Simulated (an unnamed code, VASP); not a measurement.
**Two plane-wave programs on Sc2BSb3**

```
Sc B Sb
1.0
     3.95460    0.00000    0.00000
     0.00000    3.95460    0.00000
     0.00000    0.00000    8.97129
Sc B Sb
2 1 3
Direct
  0.50000 0.00000 0.24167
  0.00000 0.50000 0.75833
  0.00000 0.00000 0.00000
  0.00000 0.50000 0.14231
  0.50000 0.00000 0.85769
  0.50000 0.50000 0.50000
```

Alike in both runs: functional PBE; k mesh 4 × 4 × 2; occupations gaussian, width 0.2 eV; no spin polarisation.

The unnamed code relaxed the structure, and its values are those at the end. VASP's run is a single point on that final structure, the one shown.

|  | VASP | unnamed code |
| --- | --- | --- |
| version | VASP 6.6.1 | unnamed code |
| potentials or method | VASP PAW PBE potentials, release 64 (Sc_sv, B, Sb) | scalar-relativistic, plane waves, PAW |
| plane-wave cutoff (eV) | 500 | 420 |
| valence electrons in the cell | 40 | 70 |

```tsv
	VASP	unnamed code	unnamed code less VASP
gap on the k mesh at the Fermi level (eV)	none	none	-
pressure (GPa)	0.4	0.2	-0.17
rms of the force components (eV/Å)	0.020	0.015	-0.0058
```

A gap of «none» marks a metal or a gap that the smearing closes. VASP's potentials hold 40 valence electrons a cell and the unnamed code's 70, so a difference there can come from the potentials and not from the codes.

The k mesh is coarse, so the values compare programs but aren't converged. Neither program's run includes spin-orbit coupling.

Time and hardware:

- unnamed code: 12 s of wall time on 1 thread of an AMD EPYC 9R45 (Zen 5), started by `dft run input.yaml --threads 1 --pin off --max-ram 2560MiB --backend cpu --events-out ev --progress --plain --runs-dir out`.

Each time is that of a single run on a shared host, so it is rough. The unnamed code's time covers its whole relaxation, of 5 steps. The unnamed code was a development build.
